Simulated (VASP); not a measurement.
WS2, 3 atoms in the cell. The cell holds a sheet with vacuum, 3 atoms: a = 3.126 Å, b = 3.126 Å, c = 30.080 Å, α = 90.00°, β = 90.00°, γ = 120.00°. 

* Program: VASP 6.6.1
* Task: single point
* Functional: LDA
* Potentials or basis: VASP PAW LDA potentials, release 64 (S, W_sv)
* Cutoff: 400 eV
* k mesh: 12 × 12 × 1
* Occupations: gaussian, width 0.03 eV
* Spin: no spin polarisation
* Dipole correction: yes
* Further INCAR settings: ALGO = Normal; EDIFF = 1e-06; NBANDS = 20; NELMDL = -8

Potentials or basis: VASP PAW LDA potentials, release 64 (S, W_sv).

The run is started by

```sh
$ cat potpaw_LDA.64/S/POTCAR potpaw_LDA.64/W_sv/POTCAR > POTCAR
$ mpirun -np 1 vasp_std > vasp.out
```

Hardware: 1 thread of Intel Xeon 8481C (shared host).

Task: Estimate the wall time of this run.

Result: Wall time 120 s on 1 thread of Intel Xeon 8481C (shared host), peak memory 0.23 GiB. Counts: scf iterations 25, k points 19.
